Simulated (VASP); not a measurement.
# Si (P6_3/mmc) in VASP: notebook

Runs on Si. Level: r2SCAN. Tasks: single point.

Everything below comes from runs of VASP 6.6.1. Logs are shortened: lines on timing, memory, paths and dates and some standing lists are left out, and cuts for length are marked.

## 1. The cell of the first run

The structure is hexagonal, space group P6_3/mmc (No. 194). The conventional cell has a = 2.560 Å, b = 2.560 Å, c = 4.690 Å, α = 90.00°, β = 90.00°, γ = 120.00°. Within 3.4 Å of Si (site symmetry -6m2) lie 12 Si at 2.56 to 2.77 Å.

This isn't the form of Si at room conditions, which is diamond.

## 2. Single point, r2SCAN (strain -0.030 along x and y, +0.030 along z)

File POSCAR:

```
Si
1.0
    2.5600190254      0.0000000000      0.0000000000
   -1.2800095127      2.2170415101      0.0000000000
    0.0000000000      0.0000000000      4.6897522617
Si
2
Direct
    0.3333333333      0.6666666667      0.2500000000
    0.6666666667      0.3333333333      0.7500000000
```

File INCAR.step1:

```
SYSTEM = Si
  PREC = Accurate
  ENCUT = 520
  ISMEAR = 0
  SIGMA = 0.15
  LREAL = .False.
  LASPH = .True.
  NELM = 100
  NBANDS = 11
  GGA = PE
  ALGO = Normal
  EDIFF = 1E-4
  LWAVE = .True.
  LCHARG = .False.
```

File INCAR.step2:

```
SYSTEM = Si
  PREC = Accurate
  ENCUT = 520
  EDIFF = 1E-7
  ISMEAR = 0
  SIGMA = 0.15
  LREAL = .False.
  LASPH = .True.
  NELM = 100
  ALGO = Normal
  ISIF = 2
  LWAVE = .False.
  LCHARG = .True.
  METAGGA = R2SCAN
  LMIXTAU = .True.
  LELF = .True.
  LVHAR = .True.
  NBANDS = 11
  ISTART = 1
```

File KPOINTS:

```
regular mesh
0
Gamma
  24 24 14
  0 0 0
```

Potentials or basis: VASP PAW PBE potentials, release 64 (Si).

Command:

```bash
cat potpaw_PBE.64/Si/POTCAR > POTCAR
cp INCAR.step1 INCAR
mpirun -np 1 vasp_std > vasp.out
cp INCAR.step2 INCAR
mpirun -np 1 vasp_std > vasp.out
```

OUTCAR:

```text
SYSTEM = Si
   PREC = Accurate
   ENCUT = 520
   EDIFF = 1E-7
   ISMEAR = 0
   LREAL = .False.
   LASPH = .True.
   NELM = 100
   ISIF = 2
   METAGGA = R2SCAN
   ISTART = 1

 ion  position               nearest neighbor table
   1  0.333  0.667  0.250-   2 2.77   2 2.77   2 2.77   2 2.77   2 2.77   2 2.77
   2  0.667  0.333  0.750-   1 2.77   1 2.77   1 2.77   1 2.77   1 2.77   1 2.77

  LATTYP: Found a hexagonal cell.
 ALAT       =     2.5600190254
 C/A-ratio  =     1.8319208628

  Lattice vectors:

 A1 = (   2.5600190254,   0.0000000000,   0.0000000000)
 A2 = (  -1.2800095127,   2.2170415101,   0.0000000000)
 A3 = (   0.0000000000,   0.0000000000,   4.6897522617)

Analysis of symmetry for initial positions (statically):
=====================================================================
 Subroutine PRICEL returns:
 Original cell was already a primitive cell.

 Routine SETGRP: Setting up the symmetry group for a
 hexagonal supercell.

 Subroutine GETGRP returns: Found 24 space group operations
 (whereof 12 operations were pure point group operations)
 out of a pool of 24 trial point group operations.

The static configuration has the point symmetry D_3d.
 The point group associated with its full space group is D_6h.

Analysis of symmetry for dynamics (positions and initial velocities):
=====================================================================
 Subroutine PRICEL returns:
 Original cell was already a primitive cell.

 Routine SETGRP: Setting up the symmetry group for a
 hexagonal supercell.

 Subroutine GETGRP returns: Found 24 space group operations
 (whereof 12 operations were pure point group operations)
 out of a pool of 24 trial point group operations.

The dynamic configuration has the point symmetry D_3d.
 The point group associated with its full space group is D_6h.

 Subroutine INISYM returns: Found 24 space group operations
 (whereof 12 operations are pure point group operations),
 and found     1 'primitive' translations

----------------------------------------------------------------------------------------

                                     Primitive cell

  volume of cell :      26.6175

  direct lattice vectors                    reciprocal lattice vectors
     2.560019025  0.000000000  0.000000000     0.390622097  0.225525773  0.000000000
    -1.280009513  2.217041510  0.000000000     0.000000000  0.451051546  0.000000000
     0.000000000  0.000000000  4.689752262     0.000000000  0.000000000  0.213230880

  length of vectors
     2.560019025  2.560019025  4.689752262     0.451051546  0.451051546  0.213230880

  position of ions in fractional coordinates (direct lattice)
     0.333333333  0.666666667  0.250000000
     0.666666667  0.333333333  0.750000000

  ion indices of the primitive-cell ions
   primitive index   ion index
                 1           1
                 2           2

----------------------------------------------------------------------------------------

 KPOINTS: regular mesh

Automatic generation of k-mesh.
 Grid dimensions read from file:
 generate k-points for:   24   24   14

 Generating k-lattice:

  Cartesian coordinates                     Fractional coordinates (reciprocal lattice)
     0.016275921  0.009396907  0.000000000     0.041666667  0.000000000  0.000000000
     0.000000000  0.018793814  0.000000000     0.000000000  0.041666667  0.000000000
     0.000000000  0.000000000  0.015230777     0.000000000  0.000000000  0.071428571

  Length of vectors
     0.018793814  0.018793814  0.015230777

  Shift w.r.t. Gamma in fractional coordinates (k-lattice)
     0.000000000  0.000000000  0.000000000

 Subroutine IBZKPT returns following result:
 ===========================================

 Found    488 irreducible k-points:

 Following reciprocal coordinates:
            Coordinates               Weight
  0.000000  0.000000  0.000000      1.000000
  0.041667  0.000000  0.000000      6.000000
  0.083333  0.000000  0.000000      6.000000
  0.125000  0.000000  0.000000      6.000000
  0.166667  0.000000  0.000000      6.000000
  0.208333  0.000000  0.000000      6.000000
[... 16 lines left out ...]
  0.416667  0.041667  0.000000     12.000000
  0.458333  0.041667  0.000000     12.000000
 [... further k-points ...]
   k-points           NKPTS =    488   k-points in BZ     NKDIM =    488   number of bands    NBANDS=     11
   number of dos      NEDOS =    301   number of ions     NIONS =      2
   total plane-waves  NPLWV =  14400
   dimension x,y,z NGX =    20 NGY =   20 NGZ =   36
   dimension x,y,z NGXF=    40 NGYF=   40 NGZF=   72
   ions per type =               2
   NGX,Y,Z   is equivalent  to a cutoff of  12.99, 12.99, 12.76 a.u.
   NGXF,Y,Z  is equivalent  to a cutoff of  25.98, 25.98, 25.52 a.u.
 SYSTEM =  Si
   PREC   = accura    normal or accurate (medium, high low for compatibility)
   ISTART =      1    job   : 0-new  1-cont  2-samecut
   ICHARG =      0    charge: 1-file 2-atom 10-const
   ISPIN  =      1    spin polarized calculation?
   LNONCOLLINEAR =      F non collinear calculations
   LSORBIT =      F    spin-orbit coupling
   LASPH  =      T    aspherical Exc in radial PAW
   ENCUT  =  520.0 eV  38.22 Ry    6.18 a.u.   4.76  4.76  8.72*2*pi/ulx,y,z
   NELM   =    100;   NELMIN=  2; NELMDL=  0     # of ELM steps
   EDIFF  = 0.1E-06   stopping-criterion for ELM
   LREAL  =      F    real-space projection
   EDIFFG = 0.1E-05   stopping-criterion for IOM
   NSW    =      0    number of steps for IOM
   IBRION =     -1    ionic relax: 0-MD 1-quasi-New 2-CG
   NFREE  =      0    steps in history (QN), initial steepest desc. (CG)
   ISIF   =      2    stress and relaxation
   ISYM   =      2    0-nonsym 1-usesym 2-fastsym
   POTIM  = 0.5000    time-step for ionic-motion
   TEBEG  =    0.0;   TEEND  =   0.0 temperature during run
   PSTRESS=    0.0 pullay stress
   NELECT =       8.0000    total number of electrons
   NUPDOWN=      -1.0000    fix difference up-down
   EMIN   =  10.00;   EMAX   =-10.00  energy-range for DOS
   EFERMI =   0.00;   METHOD = LEGACY
   ISMEAR =     0;   SIGMA  =   0.15  broadening in eV -4-tet -1-fermi 0-gaus
   EFERMI_NEDOS =   21; number of points for ismear=-14 and -15
   IALGO  =     38    algorithm
   IMIX   =      4    mixing-type and parameters
     AMIX     =   0.40;   BMIX     =  1.00
     AMIX_MAG =   1.60;   BMIX_MAG =  1.00
  volume/ion in A,a.u.               =      13.31        89.81
  Fermi-wavevector in a.u.,A,eV,Ry     =   1.096602  2.072278 16.361506  1.202537
  Thomas-Fermi vector in A             =   2.232947
   LORBIT       =      0    0 simple, 1 ext, 2 COOP (PROOUT), +10 PAW based schemes
   METAGGA = R2SCAN    functional components
   LHFCALC =     F    Hartree Fock is set to
   AEXX    =    0.0000 exact exchange contribution
   IVDW    =     0    specifies the selected vdW correction
   LEPSILON=     F    determine dielectric tensor
   LRPA    =     F    only Hartree local field effects (RPA)
 non-spin polarized calculation
 Gauss-broadening in eV      SIGMA  =   0.15
  energy-cutoff  :      520.00
  volume of cell :       26.62
 maximum number of plane-waves:       733
 NGX is ok and might be reduce to    20

 number of electron       7.9999999 magnetization

 Free energy of the ion-electron system (eV)
  ---------------------------------------------------
  ext. energy  EPLUGINS =         0.00000000
  ---------------------------------------------------
  free energy    TOTEN  =       -16.11145719 eV

  energy without entropy =      -16.10243542  energy(sigma->0) =      -16.10694631

 E-fermi :  11.3714     XC(G=0): -12.3181

 val. band max:       11.3650156183   @ k =   0.2500   0.2083   0.4286
 cond. band min:      11.3726726409   @ k =   0.2500   0.0417   0.0714
 fundamental gap:      0.0076570226
 Fermi energy:        11.3714160078

 k-point     1 :       0.0000    0.0000    0.0000
  band No.  band energies     occupation
      1      -4.8681      2.00000
      2       1.3257      2.00000
      3       2.7982      2.00000
      4      20.8663      0.00000
      5      21.3513      0.00000
      6      23.0757      0.00000
      7      23.0757      0.00000
      8      23.7950      0.00000
      9      23.7950      0.00000
     10      27.5775      0.00000
     11      27.6344      0.00000

 k-point     2 :       0.0417    0.0000    0.0000
  band No.  band energies     occupation
      1      -4.8136      2.00000
      2       1.3791      2.00000
      3       2.8502      2.00000
      4      20.9001      0.00000
      5      21.1737      0.00000
      6      22.0220      0.00000
      7      22.3018      0.00000
      8      24.2039      0.00000
      9      24.6533      0.00000
     10      26.3513      0.00000
     11      26.6701      0.00000

 k-point     3 :       0.0833    0.0000    0.0000
  band No.  band energies     occupation
      1      -4.6500      2.00000
      2       1.5389      2.00000
      3       3.0065      2.00000
      4      19.7861      0.00000
      5      20.9961      0.00000
      6      21.3439      0.00000
      7      21.5008      0.00000
      8      23.9767      0.00000
      9      24.9562      0.00000
     10      25.5862      0.00000
     11      26.0770      0.00000

 k-point     4 :       0.1250    0.0000    0.0000
  band No.  band energies     occupation
      1      -4.3777      2.00000
      2       1.8046      2.00000
      3       3.2668      2.00000
      4      17.8742      0.00000
      5      20.4614      0.00000
      6      21.1292      0.00000
      7      21.3051      0.00000
      8      22.7181      0.00000
      9      24.2829      0.00000
     10      24.9081      0.00000
     11      25.7802      0.00000

 k-point     5 :       0.1667    0.0000    0.0000
  band No.  band energies     occupation
      1      -3.9972      2.00000
      2       2.1752      2.00000
      3       3.6309      2.00000
      4      15.9321      0.00000
      5      19.6682      0.00000
      6      20.8277      0.00000
      7      21.1962      0.00000
      8      21.2452      0.00000
      9      24.0553      0.00000
     10      24.0564      0.00000
     11      24.1928      0.00000
[... 211 lines left out ...]
 k-point    21 :       0.3333    0.0417    0.0000
  band No.  band energies     occupation
      1      -0.9257      2.00000
      2       5.0832      2.00000
      3       6.5774      2.00000
      4       8.0376      2.00000
      5      13.6623      0.00000
      6      15.3906      0.00000
      7      16.3217      0.00000
      8      20.3389      0.00000
      9      21.2770      0.00000
     10      23.5686      0.00000
     11      24.7472      0.00000

 k-point    22 :       0.3750    0.0417    0.0000
  band No.  band energies     occupation
      1       0.0335      2.00000
      2       5.6878      2.00000
      3       6.8049      2.00000
      4       7.4915      2.00000
      5      12.2253      0.00000
      6      13.8904      0.00000
      7      16.0277      0.00000
      8      20.0920      0.00000
      9      21.0224      0.00000
     10      23.5009      0.00000
     11      24.7327      0.00000

 k-point    23 :       0.4167    0.0417    0.0000
  band No.  band energies     occupation
      1       1.0918      2.00000
      2       4.8006      2.00000
      3       7.2403      2.00000
      4       8.4767      2.00000
      5      10.8776      2.00000
      6      12.5099      0.00000
      7      15.8328      0.00000
      8      19.9219      0.00000
      9      20.8527      0.00000
     10      23.3747      0.00000
     11      24.7084      0.00000

 k-point    24 :       0.4583    0.0417    0.0000
  band No.  band energies     occupation
      1       2.2403      2.00000
      2       3.5093      2.00000
      3       8.2007      2.00000
      4       9.4093      2.00000
      5       9.6885      2.00000
      6      11.3787      0.94560
      7      15.7356      0.00000
      8      19.8354      0.00000
      9      20.7678      0.00000
     10      23.2980      0.00000
     11      24.6901      0.00000

 [... further k-points ...]

------------------------ aborting loop because EDIFF is reached ----------------------------------------

  FORCE on cell =-STRESS in cart. coord.  units (eV):
  Direction    XX          YY          ZZ          XY          YZ          ZX
  --------------------------------------------------------------------------------------
  -------------------------------------------------------------------------------------
  Total        0.9558307      0.9558307      0.0476548      0.0000000      0.0000000      0.0000000
  in kB       57.5340107     57.5340107      2.8684720      0.0000000      0.0000000      0.0000000
  external PRESSURE =      39.3121645 kB  Pullay stress =       0.0000000 kB

 VOLUME and BASIS-vectors are now :
 -----------------------------------------------------------------------------
  energy-cutoff  :      520.00
  volume of cell :       26.62
      direct lattice vectors                 reciprocal lattice vectors
     2.560019025  0.000000000  0.000000000     0.390622097  0.225525773  0.000000000
    -1.280009513  2.217041510  0.000000000     0.000000000  0.451051546  0.000000000
     0.000000000  0.000000000  4.689752262     0.000000000  0.000000000  0.213230880

 POSITION                                       TOTAL-FORCE (eV/Angst)
 -----------------------------------------------------------------------------------
     -0.00000      1.47803      1.17244        -0.000000      0.000000      0.000000
      1.28001      0.73901      3.51731         0.000000     -0.000000      0.000000
 -----------------------------------------------------------------------------------
    total drift:                               -0.000000      0.000000     -0.000000

  FREE ENERGIE OF THE ION-ELECTRON SYSTEM (eV)
  ---------------------------------------------------
  free  energy   TOTEN  =       -16.1114571944 eV

  energy  without entropy=      -16.1024354244  energy(sigma->0) =      -16.10694631
```

Wall time 4.4 min (1 thread of Intel Xeon Platinum 8488C (Sapphire Rapids), shared host); peak memory 0.22 GiB.

Results:

```
Free energy            : -16.1115 eV
Pressure               : 3.9 GPa
Band gap on the k mesh : zero (bands 4 and 5 overlap by 13.20 eV)
```

Stress tensor (GPa, compression positive):
```
5.75 0.00 0.00
0.00 5.75 0.00
0.00 0.00 0.29
```

Caveat: the cell differs from its parent crystal (strain -0.030 along x and y, +0.030 along z); the stress differs along the axes, from 0 to 6 GPa; the PAW data sets were made with another functional, which shifts forces and pressure a little.

## 3. Single point, r2SCAN (strain +0.000 along x and y, -0.030 along z)

File POSCAR:

```
Si
1.0
    2.6391948715      0.0000000000      0.0000000000
   -1.3195974358      2.2856098043      0.0000000000
    0.0000000000      0.0000000000      4.4165628095
Si
2
Direct
    0.3333333333      0.6666666667      0.2500000000
    0.6666666667      0.3333333333      0.7500000000
```

File INCAR.step1:

```
SYSTEM = Si
PREC     = Accurate       ! precision mode
ENCUT    = 520            ! plane-wave cutoff, eV
ISMEAR   = 0              ! smearing method
SIGMA    = 0.15           ! smearing width, eV
LREAL    = .FALSE.        ! projectors in reciprocal space
LASPH    = .TRUE.         ! aspherical terms in the spheres
NELM     = 100            ! most SCF steps
NBANDS   = 11             ! bands
GGA      = PE             ! functional
ALGO     = Normal         ! electronic algorithm
EDIFF    = 1E-4           ! SCF threshold, eV
LWAVE    = .TRUE.         ! write WAVECAR
LCHARG   = .FALSE.        ! write CHGCAR
```

File INCAR.step2:

```
SYSTEM = Si
PREC     = Accurate       ! precision mode
ENCUT    = 520            ! plane-wave cutoff, eV
EDIFF    = 1E-6           ! SCF threshold, eV
ISMEAR   = 0              ! smearing method
SIGMA    = 0.15           ! smearing width, eV
LREAL    = .FALSE.        ! projectors in reciprocal space
LASPH    = .TRUE.         ! aspherical terms in the spheres
NELM     = 100            ! most SCF steps
ALGO     = Normal         ! electronic algorithm
ISIF     = 2              ! what is computed and relaxed
LWAVE    = .FALSE.        ! write WAVECAR
LCHARG   = .FALSE.        ! write CHGCAR
METAGGA  = R2SCAN         ! meta-GGA
LMIXTAU  = .TRUE.       
NBANDS   = 11             ! bands
ISTART   = 1
```

File KPOINTS:

```
Automatic mesh
0
G
  24 24 14
  0 0 0
```

Potentials or basis: VASP PAW PBE potentials, release 64 (Si).

Command:

```bash
cat potpaw_PBE.64/Si/POTCAR > POTCAR
cp INCAR.step1 INCAR
mpirun -np 1 vasp_std > vasp.out
cp INCAR.step2 INCAR
mpirun -np 1 vasp_std > vasp.out
```

It took 3.6 min on 1 thread of Intel Xeon Platinum 8488C (Sapphire Rapids), shared host; peak memory 0.23 GiB.

The run converged. Its results:

| Item | Value |
| --- | --- |
| Free energy | -16.1347 eV |
| Pressure | 2.7 GPa |
| Band gap on the k mesh | zero (bands 4 and 5 overlap by 14.15 eV) |

Stress tensor (GPa, compression positive):
```
1.94 0.00 0.00
0.00 1.94 0.00
0.00 0.00 4.29
```

Levels at points of the mesh, in eV from the Fermi level:
| k point | band 1 | band 2 | band 3 | band 4 | band 5 | band 6 | band 7 | band 8 | band 9 |
| --- | --- | --- | --- | --- | --- | --- | --- | --- | --- |
| (0.00, 0.00, 0.00) | -16.21 | -8.67 | -8.19 | 9.88 | 9.88 | 11.04 | 11.04 | 12.01 | 12.51 |
| (0.50, 0.00, 0.00) | -9.19 | -8.70 | -1.97 | -1.91 | -1.19 | -0.31 | 4.00 | 6.36 | 10.03 |
| (0.00, 0.00, 0.50) | -14.24 | -14.24 | 0.89 | 0.89 | 11.46 | 11.46 | 11.46 | 11.46 | 12.83 |
| (0.50, 0.00, 0.50) | -7.41 | -7.41 | -6.64 | -6.64 | 5.72 | 5.72 | 6.67 | 6.67 | 7.26 |

Caveat: the cell differs from its parent crystal (strain +0.000 along x and y, -0.030 along z); the PAW data sets were made with another functional, which shifts forces and pressure a little.

(Part 1 of 2 ends here.)
